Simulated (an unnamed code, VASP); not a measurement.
# CdTe in VASP and in the unnamed code

```
CELL_PARAMETERS angstrom
0.00000 3.30905 3.30905
3.30905 0.00000 3.30905
3.30905 3.30905 0.00000
ATOMIC_POSITIONS crystal
Cd 0.00000 0.00000 0.00000
Te 0.25000 0.25000 0.25000
```

Alike in both runs: functional PBE; k mesh 6 × 6 × 6; no spin polarisation.

The unnamed code relaxed the structure, and its values are those at the end. VASP's run is a single point on that final structure, the one shown.

```csv
,VASP,unnamed code
version,VASP 6.6.1,unnamed code
potentials or method,"VASP PAW PBE potentials, release 64 (Cd, Te), cutoff 520 eV","plane waves, PAW"
occupations,"gaussian, width 0.01 eV",fixed
valence electrons in the cell,18,36
```

```csv
,VASP,unnamed code,unnamed code less VASP
pressure (GPa),0.1,0.0,-0.11
```

VASP's potentials hold 18 valence electrons a cell and the unnamed code's 36, so a difference there can come from the potentials and not from the codes.

Spin-orbit coupling is off throughout.
